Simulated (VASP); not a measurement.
A run of VASP 6.6.1 is set up as follows.

INCAR

```
SYSTEM = B3Pt
  ALGO = Normal
  EDIFF = 1E-6
  ENCUT = 500
  GGA = PE
  GGA_COMPAT = .False.
  ISIF = 2
  ISMEAR = 0
  LASPH = .True.
  LCHARG = .True.
  LELF = .True.
  LREAL = .False.
  LVHAR = .True.
  LWAVE = .False.
  NBANDS = 18
  NELM = 120
  PREC = Accurate
  SIGMA = 0.1
```

KPOINTS

```
k-points
0
Gamma
  14 14 14
  0 0 0
```

The input POSCAR:

```
B3Pt
1.0
    3.3146901219      0.0000000000      0.0000000000
    0.0000000000      3.3146901219      0.0000000000
    0.0000000000      0.0000000000      3.3146901219
B Pt
3 1
Direct
    0.0000000000      0.5000000000      0.5000000000
    0.5000000000      0.0000000000      0.5000000000
    0.5000000000      0.5000000000      0.0000000000
    0.0000000000      0.0000000000      0.0000000000
```

Potentials or basis: VASP PAW PBE potentials, release 64 (B, Pt).

The run is started by

```sh
$ cat potpaw_PBE.64/B/POTCAR potpaw_PBE.64/Pt/POTCAR > POTCAR
$ mpirun -np 1 vasp_std > vasp.out
```

Problem. Estimate the pressure.

Solution. -0.2 GPa.

Problem. Predict the band gap on the k mesh.

Solution. Zero (an odd number of electrons rules out a gap without spin polarisation).

Caveat: spin-orbit coupling is left out, which moves the levels of the heavy elements; an odd number of electrons without spin polarisation forces a metal; a magnetic or distorted state may lie lower.

Timing: the PBE single point behind this (4 atoms in its input) took 37 s (wall time) on one MPI rank of Intel Xeon 8481C. The host was shared with other jobs, which can slow a run.
